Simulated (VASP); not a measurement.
# BTe2AsW (an interface model) in VASP: single point with PBEsol+D3(BJ)

Aim: the single point of BTe2AsW (an interface model) with PBEsol+D3(BJ).

All numbers are computed with VASP 6.6.1; they aren't measurements. Logs are shortened: lines on timing, memory, paths and dates and some standing lists are left out, and cuts for length are marked.

## 1. The cell of the first run

The cell holds layers of an interface, 5 atoms: a = 3.403 Å, b = 3.403 Å, c = 21.840 Å, α = 90.00°, β = 90.00°, γ = 120.00°.

## 2. Single point, PBEsol+D3(BJ)

Input file INCAR:

```
PREC     = Accurate       # precision mode
ENCUT    = 420            # plane-wave cutoff, eV
EDIFF    = 1E-6           # SCF threshold, eV
ISMEAR   = 0              # smearing method
SIGMA    = 0.04           # smearing width, eV
LREAL    = F              # projectors in reciprocal space
LASPH    = T              # aspherical terms in the spheres
NELM     = 120            # most SCF steps
ALGO     = Normal         # electronic algorithm
ISIF     = 2              # what is computed and relaxed
LWAVE    = F              # write WAVECAR
LCHARG   = T              # write CHGCAR
LDIPOL   = T            
IDIPOL   = 3            
DIPOL    = 0.5 0.5 0.519
GGA      = PS             # functional
IVDW     = 12             # dispersion correction
LELF     = T              # ELF
LVHAR    = T            
LVACPOTAV= T            
NBANDS   = 25             # bands
GGA_COMPAT= F            
NELMDL   = -8
```

Input file KPOINTS:

```
Automatic mesh
0
Gamma
  12 12 1
```

Input file POSCAR:

```
BTe2AsW
1.0
    3.4027435970      0.0000000000      0.0000000000
   -1.7013717985      2.9468623976      0.0000000000
    0.0000000000      0.0000000000     21.8400000000
Te W B As
2 1 1 1
Direct
    0.6666666667      0.3333333333      0.3404892874
    0.6666666667      0.3333333333      0.5092810701
    0.3333333333      0.6666666667      0.4248626070
    0.3333333333      0.6666666667      0.6608958794
    0.0000000000      0.0000000000      0.6578777496
```

Potentials or basis: VASP PAW PBE potentials, release 64 (Te, W_sv, B, As).

Started as:

```console
> cat potpaw_PBE.64/Te/POTCAR potpaw_PBE.64/W_sv/POTCAR potpaw_PBE.64/B/POTCAR potpaw_PBE.64/As/POTCAR > POTCAR
> mpirun -np 1 vasp_std > vasp.out
```

OUTCAR:

```text
PREC = Accurate
   ENCUT = 420
   EDIFF = 1E-6
   ISMEAR = 0
   LREAL = F
   LASPH = T
   NELM = 120
   ISIF = 2
   GGA = PS
   IVDW = 12
   NELMDL = -8
 IVDW          = 12

 ion  position               nearest neighbor table
   1  0.667  0.333  0.340-   3 2.69   3 2.69   3 2.69
   2  0.667  0.333  0.509-   3 2.69   3 2.69   3 2.69
   3  0.333  0.667  0.425-   1 2.69   1 2.69   1 2.69   2 2.69   2 2.69   2 2.69
   4  0.333  0.667  0.661-   5 1.97   5 1.97   5 1.97
   5  0.000  0.000  0.658-   4 1.97   4 1.97   4 1.97

  LATTYP: Found a hexagonal cell.
 ALAT       =     3.4027435970
 C/A-ratio  =     6.4183501864

  Lattice vectors:

 A1 = (   3.4027435970,   0.0000000000,   0.0000000000)
 A2 = (  -1.7013717985,   2.9468623976,   0.0000000000)
 A3 = (   0.0000000000,   0.0000000000,  21.8400000000)

Analysis of symmetry for initial positions (statically):
=====================================================================
 Subroutine PRICEL returns:
 Original cell was already a primitive cell.

 Routine SETGRP: Setting up the symmetry group for a
 hexagonal supercell.

 Subroutine GETGRP returns: Found  6 space group operations
 (whereof  6 operations were pure point group operations)
 out of a pool of 24 trial point group operations.

The static configuration has the point symmetry C_3v.

Analysis of symmetry for dynamics (positions and initial velocities):
=====================================================================
 Subroutine PRICEL returns:
 Original cell was already a primitive cell.

 Routine SETGRP: Setting up the symmetry group for a
 hexagonal supercell.

 Subroutine GETGRP returns: Found  6 space group operations
 (whereof  6 operations were pure point group operations)
 out of a pool of 24 trial point group operations.

The dynamic configuration has the point symmetry C_3v.

 Subroutine INISYM returns: Found  6 space group operations
 (whereof  6 operations are pure point group operations),
 and found     1 'primitive' translations

----------------------------------------------------------------------------------------

                                     Primitive cell

  volume of cell :     218.9988

  direct lattice vectors                    reciprocal lattice vectors
     3.402743597  0.000000000  0.000000000     0.293880503  0.169671988  0.000000000
[... 89 lines left out ...]
   NSW    =      0    number of steps for IOM
   IBRION =     -1    ionic relax: 0-MD 1-quasi-New 2-CG
   NFREE  =      0    steps in history (QN), initial steepest desc. (CG)
   ISIF   =      2    stress and relaxation
   ISYM   =      2    0-nonsym 1-usesym 2-fastsym
   POTIM  = 0.5000    time-step for ionic-motion
   TEBEG  =    0.0;   TEEND  =   0.0 temperature during run
   PSTRESS=    0.0 pullay stress
   NELECT =      34.0000    total number of electrons
   NUPDOWN=      -1.0000    fix difference up-down
   EMIN   =  10.00;   EMAX   =-10.00  energy-range for DOS
   EFERMI =   0.00;   METHOD = LEGACY
   ISMEAR =     0;   SIGMA  =   0.04  broadening in eV -4-tet -1-fermi 0-gaus
   EFERMI_NEDOS =   21; number of points for ismear=-14 and -15
   IALGO  =     38    algorithm
   IMIX   =      4    mixing-type and parameters
     AMIX     =   0.40;   BMIX     =  1.00
     AMIX_MAG =   1.60;   BMIX_MAG =  1.00
  volume/ion in A,a.u.               =      43.80       295.58
  Fermi-wavevector in a.u.,A,eV,Ry     =   0.879874  1.662721 10.533339  0.774179
  Thomas-Fermi vector in A             =   2.000157
   LORBIT       =      0    0 simple, 1 ext, 2 COOP (PROOUT), +10 PAW based schemes
   GGA     = PS    functional components
   LHFCALC =     F    Hartree Fock is set to
   AEXX    =    0.0000 exact exchange contribution
   IVDW    =    12    specifies the selected vdW correction
   LEPSILON=     F    determine dielectric tensor
   LRPA    =     F    only Hartree local field effects (RPA)
 non-spin polarized calculation
 Gauss-broadening in eV      SIGMA  =   0.04
  energy-cutoff  :      420.00
  volume of cell :      219.00
 maximum number of plane-waves:      4304
 NGX is ok and might be reduce to    24
   NGX = 11   NGY = 11   NGZ = 73

 dipolmoment           0.000000      0.000000      0.000245 electrons x Angstroem

 number of electron      33.9999995 magnetization

 dipolmoment           0.000000      0.000000     -0.000562 electrons x Angstroem

 Free energy of the ion-electron system (eV)
  ---------------------------------------------------
  ext. energy  EPLUGINS =         0.00000000
  ---------------------------------------------------
  free energy    TOTEN  =       -32.26343968 eV

  energy without entropy =      -32.26334440  energy(sigma->0) =      -32.26339204

 E-fermi :   1.1081     XC(G=0):  -5.4997

 val. band max:        1.0531926889   @ k =   0.3333   0.3333   0.0000
 cond. band min:       1.1629965758   @ k =   0.3333   0.3333   0.0000
 fundamental gap:      0.1098038869
 Fermi energy:         1.1080946318

 k-point     1 :       0.0000    0.0000    0.0000
  band No.  band energies     occupation
      1     -72.7919      2.00000
      2     -37.0962      2.00000
      3     -36.9424      2.00000
      4     -36.9424      2.00000
      5     -13.2992      2.00000
      6     -12.5853      2.00000
[... 521 lines left out ...]
     24       6.2363      0.00000
     25       7.1934      0.00000

------------------------ aborting loop because EDIFF is reached ----------------------------------------

 Edisp (eV)   -1.66408

 E8    (eV) :    -1.1561

  FORCE on cell =-STRESS in cart. coord.  units (eV):
  Direction    XX          YY          ZZ          XY          YZ          ZX
  --------------------------------------------------------------------------------------
  -------------------------------------------------------------------------------------
  Total      -0.25266    -0.25266     0.11872     0.00000     0.00000     0.00000
  in kB      -1.84846    -1.84846     0.86856     0.00000     0.00000     0.00000
  external pressure =       -0.94 kB  Pullay stress =        0.00 kB

 VOLUME and BASIS-vectors are now :
 -----------------------------------------------------------------------------
  energy-cutoff  :      420.00
  volume of cell :      219.00
      direct lattice vectors                 reciprocal lattice vectors
     3.402743597  0.000000000  0.000000000     0.293880503  0.169671988  0.000000000
    -1.701371799  2.946862398  0.000000000     0.000000000  0.339343975  0.000000000
     0.000000000  0.000000000 21.840000000     0.000000000  0.000000000  0.045787546

 POSITION                                       TOTAL-FORCE (eV/Angst)
 -----------------------------------------------------------------------------------
      1.70137      0.98229      7.43629         0.000000     -0.000000     -0.041815
      1.70137      0.98229     11.12270        -0.000000     -0.000000      0.038279
     -0.00000      1.96457      9.27900         0.000000      0.000000      0.000352
     -0.00000      1.96457     14.43397        -0.000000      0.000000      0.001924
      0.00000      0.00000     14.36805        -0.000000      0.000000      0.001260
 -----------------------------------------------------------------------------------
    total drift:                               -0.000000      0.000000     -0.000107

  FREE ENERGIE OF THE ION-ELECTRON SYSTEM (eV)
  ---------------------------------------------------
  free  energy   TOTEN  =       -33.9275244860 eV

  energy  without entropy=      -33.9274292021  energy(sigma->0) =      -33.92747684

 vacuum level on the upper side and lower side of the slab         5.605         5.615
```

Run time: 4.9 min. Hardware: 1 thread of Intel Xeon 8259CL, shared host; peak memory 0.34 GiB.

Results:

| Quantity | Value |
| --- | --- |
| Free energy | -33.9275 eV |
| Largest force | 0.042 eV/Å |
| Band gap on the k mesh | 0.11 eV |
| Dispersion energy per atom | -0.333 eV |

Forces on the atoms (eV/Å):
```
Te   0.000  0.000 -0.042
Te   0.000  0.000  0.038
W    0.000  0.000  0.000
B    0.000  0.000  0.002
As   0.000  0.000  0.001
```

Caveat: the PAW data sets were made with another functional, which shifts forces and pressure a little; spin-orbit coupling is left out, which moves the levels of the heavy elements.
